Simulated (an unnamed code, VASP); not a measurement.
**One calculation of GaAs, two programs**

```
Ga As
1.0
    -0.02701    2.83440    2.83440
     2.83440   -0.02701    2.83440
     2.83440    2.83440   -0.02701
Ga As
1 1
Direct
  0.99940 0.99940 0.99940
  0.25060 0.25060 0.25060
```

Change from the starting cell: epitaxial_111 strain +1.0%.

Alike in both runs: task single point; functional PBE; k mesh 8 × 8 × 8; occupations fermi-dirac, width 0.02 eV; no spin polarisation.

```csv
,VASP,unnamed code
version,VASP 6.6.1,unnamed code
potentials or method,"VASP PAW PBE potentials, release 64 (Ga_d, As)","plane waves, PAW"
plane-wave cutoff (eV),520,420
valence electrons in the cell,18,28
```

|  | VASP | unnamed code | unnamed code less VASP |
| --- | --- | --- | --- |
| pressure (GPa) | 1.8 | 1.7 | -0.17 |
| traceless stress, the component that is largest in VASP (GPa) | 0.52 | 0.52 | +0.001 |
| rms of the force components (eV/Å) | 0.008 | 0.007 | -0.0005 |

Atom by atom the forces differ by 0.001 eV/Å (rms over components). VASP's potentials hold 18 valence electrons a cell and the unnamed code's 28, so a difference there can come from the potentials and not from the codes.

Run times:

- unnamed code: 1.9 s of wall time on 2 threads of an AMD EPYC 7R13 (Zen 3), started by `dft run input.yaml --threads 2 --pin off --max-ram 29491MiB --backend cpu --events-out ev --progress --plain --runs-dir out`.

Each time is that of a single run on a host shared with other jobs, which can slow it. A time includes anything else that the run computed. The unnamed code was a development build.
